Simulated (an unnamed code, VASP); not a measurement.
Two plane-wave programs on Yb

INCAR

```
ALGO = Fast
EDIFF = 1E-7
ENCUT = 520
GGA = PS
ISIF = 2
ISMEAR = -1
ISPIN = 2
LASPH = T
LCHARG = F
LMAXMIX = 6
LORBIT = 11
LREAL = F
LWAVE = F
MAGMOM = 1 1
NBANDS = 35
NELM = 150
PREC = Accurate
SIGMA = 0.05
```

Contents of KPOINTS:

```
k-points
0
Gamma
  8 8 4
```

The input POSCAR:

```
Yb
1.0
    3.8799000000      0.0000000000      0.0000000000
   -1.9399500000      3.3600919641      0.0000000000
    0.0000000000      0.0000000000      6.3859000000
Yb
2
Direct
    0.6666666667      0.3333333333      0.7500000000
    0.3333333333      0.6666666667      0.2500000000
```

File input.yaml:

```yaml
crystal:
  lattice:
    - [3.8799, 0.0, 0.0]
    - [-1.93995, 3.3600919641, 0.0]
    - [0.0, 0.0, 6.3859]
  atoms:
    - { symbol: Yb, position: [0.6666666667, 0.3333333333, 0.75], spin: 1.0 }
    - { symbol: Yb, position: [0.3333333333, 0.6666666667, 0.25], spin: 1.0 }
hamiltonian:
  xc: pbesol
  pseudopotentials: { kind: paw }
magnetization:
  spin_polarized: true
kpoints:
  mp_grid: { grid: [8, 8, 4] }
scf:
  occupations: { method: fermi_dirac, width: 0.05 }
output:
  forces: true
  stress: true
  eigenvalues: true
```

Alike in both runs: task single point; functional PBEsol; k mesh 8 × 8 × 4; occupations fermi-dirac, width 0.05 eV; collinear spin.

|  | VASP | unnamed code |
| --- | --- | --- |
| version | VASP 6.6.1 | unnamed code |
| potentials or method | VASP PAW PBE potentials, release 64 (Yb) | unnamed-code PAW |
| plane-wave cutoff (eV) | 520 | 420 |
| valence electrons in the cell | 48 | 48 |

|  | VASP | unnamed code | unnamed code less VASP |
| --- | --- | --- | --- |
| gap on the k mesh at the Fermi level (eV) | none | none | - |
| pressure (GPa) | -3.6 | -3.3 | +0.29 |
| traceless stress, the component that is largest in VASP (GPa) | 0.08 | 0.04 | -0.036 |
| net moment per atom (μB) | 0.00 | 0.00 | 0.000 |

VASP's potentials were made for PBE, not for PBEsol. A gap of «none» marks a metal or a gap that the smearing closes.

Neither program's run includes spin-orbit coupling.

Time and hardware:

|  | VASP | unnamed code |
| --- | --- | --- |
| wall time | not given | 16 s |
| run on | 1 core | 2 threads |
| processor | AMD EPYC 9R45 (Zen 5) | Arm Neoverse N1 |
| launch command | `mpirun -np 1 vasp_std > vasp.out` | `dft run input.yaml --threads 2 --pin off --max-ram 5632MiB --backend cpu --events-out ev --progress --plain --runs-dir out` |

Each time is that of a single run on a host shared with other jobs, which can slow it. A run may also have computed things that aren't shown. The unnamed code was a development build.
